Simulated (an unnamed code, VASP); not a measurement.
TePt in VASP and in the unnamed code

POSCAR

```
TePt
1.0
    4.1109998117      0.0000000000      0.0000000000
   -2.0554999058      3.5602302719      0.0000000000
    0.0000000000      0.0000000000      5.4460000000
Te Pt
2 2
Direct
    0.3333333333      0.6666666667      0.2500000000
    0.6666666667      0.3333333333      0.7500000000
    0.0000000000      0.0000000000      0.0344289387
    0.0000000000      0.0000000000      0.5344289387
```

INCAR.step1

```
SYSTEM = TePt
PREC = Accurate ; ENCUT = 520
ISMEAR = 0 ; SIGMA = 0.15
LREAL = .False. ; LASPH = .True.
NELM = 80 ; NBANDS = 24
GGA = PE ; ALGO = Normal
EDIFF = 1E-4 ; LWAVE = .True.
LCHARG = .False.
```

Contents of INCAR.step2:

```
SYSTEM = TePt
PREC = Accurate ; ENCUT = 520
EDIFF = 1E-6 ; ISMEAR = 0
SIGMA = 0.15 ; LREAL = .False.
LASPH = .True. ; NELM = 80
ALGO = Normal ; ISIF = 2
LWAVE = .False. ; LCHARG = .True.
METAGGA = R2SCAN ; LMIXTAU = .True.
LELF = .True. ; LVHAR = .True.
NBANDS = 24 ; ISTART = 1
```

The input KPOINTS:

```
regular mesh
0
Gamma
  12 12 10
  0 0 0
```

Input for the unnamed code:

```yaml
crystal:
  lattice:
    - [4.1109998117, 0.0, 0.0]
    - [-2.0554999058, 3.5602302719, 0.0]
    - [0.0, 0.0, 5.446]
  atoms:
    - { symbol: Te, position: [0.3333333333, 0.6666666667, 0.25] }
    - { symbol: Te, position: [0.6666666667, 0.3333333333, 0.75] }
    - { symbol: Pt, position: [0.0, 0.0, 0.0344289387] }
    - { symbol: Pt, position: [0.0, 0.0, 0.5344289387] }
basis:
  ecutwfc: 500
kpoints:
  mp_grid: { grid: [12, 12, 10] }
hamiltonian:
  xc: r2scan
scf:
  occupations: { method: gaussian, width: 0.15 }
output:
  forces: true
  stress: true
  eigenvalues: true
  write_density: true
  write_potential: true
  elf: true
  volumetric_format: npy
```

Change from the starting cell: all Pt atoms moved +0.188 Å, as atom 3 along Cartesian [0 0 1].

Alike in both runs: task single point; functional r2SCAN; k mesh 12 × 12 × 10; occupations gaussian, width 0.15 eV; no spin polarisation.

|  | VASP | unnamed code |
| --- | --- | --- |
| version | VASP 6.6.1 | unnamed code |
| potentials or method | VASP PAW PBE potentials, release 64 (Te, Pt) | scalar-relativistic, plane waves, PAW |
| plane-wave cutoff (eV) | 520 | 500 |
| valence electrons in the cell | 32 | 68 |

The unnamed code gave:

- gap on the k mesh at the Fermi level (eV): none
- pressure (GPa): 16.6
- traceless stress, the component that is largest in VASP (GPa): -0.49
- rms of the force components (eV/Å): 0.399

Task: Which values does VASP return?

Result: gap on the k mesh at the Fermi level (eV): none; pressure (GPa): 16.6; traceless stress, the component that is largest in VASP (GPa): -0.40; rms of the force components (eV/Å): 0.396.

VASP's potentials were made for PBE, not for r2SCAN. Atom by atom the forces differ by 0.003 eV/Å (rms over components). A gap of «none» marks a metal or a gap that the smearing closes. VASP's potentials hold 32 valence electrons a cell and the unnamed code's 68, so a difference there can come from the potentials and not from the codes.

Spin-orbit coupling is off throughout.

Run times:

- unnamed code: 98 s of wall time on 1 thread of an Arm Neoverse V1, started by `dft run input.yaml --threads 1 --pin off --max-ram 2560MiB --backend cpu --events-out ev --progress --plain --runs-dir out`.

Each run was timed once on a host shared with other jobs, which can slow it. A time includes anything else that the run computed. The unnamed code was a development build. These times show the scale of the cost.
